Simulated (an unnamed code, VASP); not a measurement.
# One calculation of C, two programs

```
C
1.0
     1.22805   -2.12706    0.00000
     1.22805    2.12706    0.00000
     0.00000    0.00000    7.17327
C
4
Direct
  0.08338 0.91662 0.75314
  0.58338 0.41662 0.24686
  0.91662 0.08338 0.24686
  0.41662 0.58338 0.75314
```

Alike in both runs: task relaxation of cell and atoms; functional PBEsol; dispersion D3(BJ); k mesh 11 × 11 × 4; occupations fermi-dirac, width 0.15 eV; no spin polarisation.

|  | VASP | unnamed code |
| --- | --- | --- |
| version | VASP 6.6.1 | unnamed code |
| potentials or method | VASP PAW PBE potentials, release 64 (C), cutoff 600 eV | plane waves, PAW |
| valence electrons in the cell | 16 | 16 |

```csv
,VASP,unnamed code,unnamed code less VASP
relaxed volume (Å³/atom),8.65,8.70,+0.052
relaxed length of the cell vector where the two differ most in proportion (Å),6.604,6.647,+0.0435
```

VASP's potentials were made for PBE, not for PBEsol.
